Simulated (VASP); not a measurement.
# SiC (F-43m) in VASP: notebook, part 3 of 3

VASP 6.6.1.

### 7 Single point, LDA

This run uses another cell than the first one, of 6.39 Å³/atom.

Contents of INCAR:

```
SYSTEM = SiC
PREC = Accurate ; ENCUT = 600
EDIFF = 1E-6 ; ISMEAR = 0
SIGMA = 0.02 ; LREAL = .False.
LASPH = .True. ; NELM = 120
ALGO = Normal ; ISIF = 2
LWAVE = .False. ; LCHARG = .False.
GGA = CA ; NBANDS = 11
GGA_COMPAT = .False.
```

Contents of KPOINTS:

```
regular mesh
0
Gamma
  16 16 16
  0 0 0
```

Contents of POSCAR:

```
SiC
1.0
    0.0000000000      1.8551921725      1.8551921725
    1.8551921725      0.0000000000      1.8551921725
    1.8551921725      1.8551921725      0.0000000000
Si C
1 1
Direct
    0.0000000000      0.0000000000      0.0000000000
    0.2500000000      0.2500000000      0.2500000000
```

Potentials or basis: VASP PAW LDA potentials, release 64 (Si, C).

On the command line:

```
$ cat potpaw_LDA.64/Si/POTCAR potpaw_LDA.64/C/POTCAR > POTCAR
$ mpirun -np 1 vasp_std > vasp.out
```

OUTCAR:

```text
SYSTEM = SiC
   PREC = Accurate
   ENCUT = 600
   EDIFF = 1E-6
   ISMEAR = 0
   LREAL = .False.
   LASPH = .True.
   NELM = 120
   ISIF = 2
   GGA = CA

 ion  position               nearest neighbor table
   1  0.000  0.000  0.000-   2 1.61   2 1.61   2 1.61   2 1.61
   2  0.250  0.250  0.250-   1 1.61   1 1.61   1 1.61   1 1.61

  LATTYP: Found a face centered cubic cell.
 ALAT       =     3.7103843450

  Lattice vectors:

 A1 = (   0.0000000000,   1.8551921725,   1.8551921725)
 A2 = (   1.8551921725,   0.0000000000,   1.8551921725)
 A3 = (   1.8551921725,   1.8551921725,   0.0000000000)

Analysis of symmetry for initial positions (statically):
=====================================================================
 Subroutine PRICEL returns:
 Original cell was already a primitive cell.

 Routine SETGRP: Setting up the symmetry group for a
 face centered cubic supercell.

 Subroutine GETGRP returns: Found 24 space group operations
 (whereof 24 operations were pure point group operations)
 out of a pool of 48 trial point group operations.

The static configuration has the point symmetry T_d .

Analysis of symmetry for dynamics (positions and initial velocities):
=====================================================================
 Subroutine PRICEL returns:
 Original cell was already a primitive cell.

 Routine SETGRP: Setting up the symmetry group for a
 face centered cubic supercell.

 Subroutine GETGRP returns: Found 24 space group operations
 (whereof 24 operations were pure point group operations)
 out of a pool of 48 trial point group operations.

The dynamic configuration has the point symmetry T_d .

 Subroutine INISYM returns: Found 24 space group operations
 (whereof 24 operations are pure point group operations),
 and found     1 'primitive' translations

----------------------------------------------------------------------------------------

                                     Primitive cell

  volume of cell :      12.7702

  direct lattice vectors                    reciprocal lattice vectors
     0.000000000  1.855192173  1.855192173    -0.269513858  0.269513858  0.269513858
     1.855192173  0.000000000  1.855192173     0.269513858 -0.269513858  0.269513858
     1.855192173  1.855192173  0.000000000     0.269513858  0.269513858 -0.269513858

  length of vectors
     2.623637931  2.623637931  2.623637931     0.466811696  0.466811696  0.466811696

  position of ions in fractional coordinates (direct lattice)
     0.000000000  0.000000000  0.000000000
     0.250000000  0.250000000  0.250000000

  ion indices of the primitive-cell ions
   primitive index   ion index
                 1           1
                 2           2

----------------------------------------------------------------------------------------

 KPOINTS: regular mesh

Automatic generation of k-mesh.
 Grid dimensions read from file:
 generate k-points for:   16   16   16

 Generating k-lattice:

  Cartesian coordinates                     Fractional coordinates (reciprocal lattice)
    -0.016844616  0.016844616  0.016844616     0.062500000  0.000000000  0.000000000
     0.016844616 -0.016844616  0.016844616     0.000000000  0.062500000  0.000000000
     0.016844616  0.016844616 -0.016844616     0.000000000  0.000000000  0.062500000

  Length of vectors
     0.029175731  0.029175731  0.029175731

  Shift w.r.t. Gamma in fractional coordinates (k-lattice)
     0.000000000  0.000000000  0.000000000

 Subroutine IBZKPT returns following result:
 ===========================================

 Found    145 irreducible k-points:

 Following reciprocal coordinates:
            Coordinates               Weight
  0.000000  0.000000  0.000000      1.000000
  0.062500  0.000000  0.000000      8.000000
  0.125000  0.000000  0.000000      8.000000
  0.187500  0.000000  0.000000      8.000000
  0.250000  0.000000  0.000000      8.000000
  0.312500  0.000000  0.000000      8.000000
[... 16 lines left out ...]
 -0.125000  0.062500  0.000000     24.000000
 -0.062500  0.062500  0.000000     12.000000
 [... further k-points ...]
   k-points           NKPTS =    145   k-points in BZ     NKDIM =    145   number of bands    NBANDS=     11
   number of dos      NEDOS =    301   number of ions     NIONS =      2
   total plane-waves  NPLWV =  13824
   dimension x,y,z NGX =    24 NGY =   24 NGZ =   24
   dimension x,y,z NGXF=    48 NGYF=   48 NGZF=   48
   ions per type =               1   1
   NGX,Y,Z   is equivalent  to a cutoff of  15.21, 15.21, 15.21 a.u.
   NGXF,Y,Z  is equivalent  to a cutoff of  30.42, 30.42, 30.42 a.u.
 SYSTEM =  SiC
   PREC   = accura    normal or accurate (medium, high low for compatibility)
   ISTART =      0    job   : 0-new  1-cont  2-samecut
   ICHARG =      2    charge: 1-file 2-atom 10-const
   ISPIN  =      1    spin polarized calculation?
   LNONCOLLINEAR =      F non collinear calculations
   LSORBIT =      F    spin-orbit coupling
   LASPH  =      T    aspherical Exc in radial PAW
   ENCUT  =  600.0 eV  44.10 Ry    6.64 a.u.   5.24  5.24  5.24*2*pi/ulx,y,z
   NELM   =    120;   NELMIN=  2; NELMDL= -5     # of ELM steps
   EDIFF  = 0.1E-05   stopping-criterion for ELM
   LREAL  =      F    real-space projection
   EDIFFG = 0.1E-04   stopping-criterion for IOM
   NSW    =      0    number of steps for IOM
   IBRION =     -1    ionic relax: 0-MD 1-quasi-New 2-CG
   NFREE  =      0    steps in history (QN), initial steepest desc. (CG)
   ISIF   =      2    stress and relaxation
   ISYM   =      2    0-nonsym 1-usesym 2-fastsym
   POTIM  = 0.5000    time-step for ionic-motion
   TEBEG  =    0.0;   TEEND  =   0.0 temperature during run
   PSTRESS=    0.0 pullay stress
   NELECT =       8.0000    total number of electrons
   NUPDOWN=      -1.0000    fix difference up-down
   EMIN   =  10.00;   EMAX   =-10.00  energy-range for DOS
   EFERMI =   0.00;   METHOD = LEGACY
   ISMEAR =     0;   SIGMA  =   0.02  broadening in eV -4-tet -1-fermi 0-gaus
   EFERMI_NEDOS =   21; number of points for ismear=-14 and -15
   IALGO  =     38    algorithm
   IMIX   =      4    mixing-type and parameters
     AMIX     =   0.40;   BMIX     =  1.00
     AMIX_MAG =   1.60;   BMIX_MAG =  1.00
  volume/ion in A,a.u.               =       6.39        43.09
  Fermi-wavevector in a.u.,A,eV,Ry     =   1.400789  2.647107 26.697469  1.962209
  Thomas-Fermi vector in A             =   2.523714
   LORBIT       =      0    0 simple, 1 ext, 2 COOP (PROOUT), +10 PAW based schemes
   GGA     = CA    functional components
   LHFCALC =     F    Hartree Fock is set to
   AEXX    =    0.0000 exact exchange contribution
   IVDW    =     0    specifies the selected vdW correction
   LEPSILON=     F    determine dielectric tensor
   LRPA    =     F    only Hartree local field effects (RPA)
 non-spin polarized calculation
 Gauss-broadening in eV      SIGMA  =   0.02
  energy-cutoff  :      600.00
  volume of cell :       12.77
 maximum number of plane-waves:       444
 NGX is ok and might be reduce to    24

 number of electron       8.0000000 magnetization

 Free energy of the ion-electron system (eV)
  ---------------------------------------------------
  ext. energy  EPLUGINS =         0.00000000
  ---------------------------------------------------
  free energy    TOTEN  =       -12.53318251 eV

  energy without entropy =      -12.53318251  energy(sigma->0) =      -12.53318251

 E-fermi :  14.6467     XC(G=0): -13.7513

 val. band max:       14.5655589090   @ k =  -0.0625   0.0625   0.0000
 cond. band min:      15.3123191327   @ k =   0.5000   0.5000   0.0000
 fundamental gap:      0.7467602237
 Fermi energy:        14.6467004712

 k-point     1 :       0.0000    0.0000    0.0000
  band No.  band energies     occupation
      1      -4.9906      2.00000
      2      14.5399      2.00000
      3      14.5399      2.00000
      4      14.5399      2.00000
      5      26.0435      0.00000
      6      26.0435      0.00000
      7      26.0435      0.00000
      8      26.9395      0.00000
      9      32.2907      0.00000
     10      32.2907      0.00000
     11      36.3129      0.00000
[... 309 lines left out ...]
 k-point    24 :      -0.0625    0.0625    0.0000
  band No.  band energies     occupation
      1      -4.6996      2.00000
      2      13.5791      2.00000
      3      14.0475      2.00000
      4      14.5656      2.00000
      5      25.7236      0.00000
      6      26.2409      0.00000
      7      26.6123      0.00000
      8      27.5317      0.00000
      9      30.1423      0.00000
     10      31.6088      0.00000
     11      36.3181      0.00000

 [... further k-points ...]

------------------------ aborting loop because EDIFF is reached ----------------------------------------

  FORCE on cell =-STRESS in cart. coord.  units (eV):
  Direction    XX          YY          ZZ          XY          YZ          ZX
  --------------------------------------------------------------------------------------
  -------------------------------------------------------------------------------------
  Total       19.9690103     19.9690103     19.9690103      0.0000000      0.0000000      0.0000000
  in kB     2505.3616120   2505.3616120   2505.3616120      0.0000000      0.0000000      0.0000000
  external PRESSURE =    2505.3616120 kB  Pullay stress =       0.0000000 kB

 VOLUME and BASIS-vectors are now :
 -----------------------------------------------------------------------------
  energy-cutoff  :      600.00
  volume of cell :       12.77
      direct lattice vectors                 reciprocal lattice vectors
     0.000000000  1.855192173  1.855192173    -0.269513858  0.269513858  0.269513858
     1.855192173  0.000000000  1.855192173     0.269513858 -0.269513858  0.269513858
     1.855192173  1.855192173  0.000000000     0.269513858  0.269513858 -0.269513858

 POSITION                                       TOTAL-FORCE (eV/Angst)
 -----------------------------------------------------------------------------------
      0.00000      0.00000      0.00000         0.000000      0.000000      0.000000
      0.92760      0.92760      0.92760        -0.000000     -0.000000     -0.000000
 -----------------------------------------------------------------------------------
    total drift:                               -0.000000     -0.000000     -0.000000

  FREE ENERGIE OF THE ION-ELECTRON SYSTEM (eV)
  ---------------------------------------------------
  free  energy   TOTEN  =       -12.5331825096 eV

  energy  without entropy=      -12.5331825096  energy(sigma->0) =      -12.53318251
```

stdout:

```text
POSCAR found type information on POSCAR SiC
 POSCAR found :  2 types and       2 ions
 scaLAPACK will be used
 LDA part: xc-table for (Slater(with rela. corr.)+CA(PZ))
 , standard interpolation
 POSCAR, INCAR and KPOINTS ok, starting setup
 FFT: planning ... GRIDC
 FFT: planning ... GRID_SOFT
 FFT: planning ... GRID
 WAVECAR not read
 entering main loop
```

Wall time 12 s (1 thread of Intel Xeon 8481C, shared host); peak memory 0.14 GiB.

Results:

```
Free energy            : -12.5332 eV
Pressure               : 250.5 GPa
Band gap on the k mesh : 0.75 eV (least direct gap 4.80 eV)
```

Caveat: the cell stands under pressure; semilocal functionals underestimate gaps, and a narrow one can read as zero. A k mesh can miss the band edges.

### 8 Overview

| task | cell | gap on the mesh (eV) | pressure (GPa) |
| --- | --- | --- | --- |
| relaxation of cell and atoms | relaxed to 1e-06 GPa from a = 2.954 Å, angles 60.0°, 2 atoms | 1.29 | 0.0 |
| relaxation of cell and atoms | relaxed to 1e-06 GPa from a = 3.061 Å, angles 60.0°, 2 atoms | 1.29 | 0.0 |
| single point | a = 2.764 Å, angles 60.0°, 2 atoms | 0.96 | 125.4 |
| relaxation of cell and atoms | relaxed to 250 GPa from a = 2.624 Å, angles 60.0°, 2 atoms | 0.75 | 250.0 |
| single point | a = 2.624 Å, angles 60.0°, 2 atoms | 0.75 | 250.5 |

Alike in all rows: level LDA; potentials or basis VASP PAW LDA potentials, release 64 (Si, C); no spin polarisation; k mesh 16 × 16 × 16; cutoff (eV) 600; smearing gaussian 0.02 eV.

Caveats: the cell is relaxed towards a set pressure, so the run minimises the enthalpy, not the energy (at least some runs); the cell stands under pressure (at least some runs); semilocal functionals underestimate gaps, and a narrow one can read as zero (at least some runs).

Total energies depend on the potentials used, so only differences within one code and one set of settings carry meaning.
